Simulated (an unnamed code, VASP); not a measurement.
**One calculation of Pt, two programs**

```
Pt
1.0
     0.00000    1.97080    1.97080
     1.97080    0.00000    1.97080
     1.97080    1.97080    0.00000
Pt
1
Direct
  0.00000 0.00000 0.00000
```

Alike in both runs: functional r2SCAN; k mesh 19 × 19 × 19; occupations fermi-dirac, width 0.1 eV; no spin polarisation.

The unnamed code relaxed the structure, and its values are those at the end. VASP's run is a single point on that final structure, the one shown.

|  | VASP | unnamed code |
| --- | --- | --- |
| version | VASP 6.6.1 | unnamed code |
| potentials or method | VASP PAW PBE potentials, release 64 (Pt) | PAW with the unnamed code's default frozen-core files, scalar-relativistic |
| plane-wave cutoff (eV) | 520 | 500 |
| valence electrons in the cell | 10 | 18 |

The unnamed code gave:

| Property | Result |
| --- | --- |
| pressure (GPa) | 0.0 |

Q: What did VASP give for the same quantities?

A: Pressure (GPa): 0.7.

VASP's potentials were made for PBE, not for r2SCAN. VASP's potentials hold 10 valence electrons a cell and the unnamed code's 18, so a difference there can come from the potentials and not from the codes.

Spin-orbit coupling is off throughout.

How long it took:

- unnamed code: 9 s of wall time on 2 threads of an Intel Xeon Platinum 8488C (Sapphire Rapids), started by `dft run input.yaml --threads 2 --pin off --max-ram 4096MiB --backend cpu --events-out ev --progress --plain --runs-dir out`.

Each time is that of a single run on a shared host, so it is rough. The unnamed code's time covers its whole relaxation, of 5 steps. The unnamed code was a development build. These times show the scale of the cost.
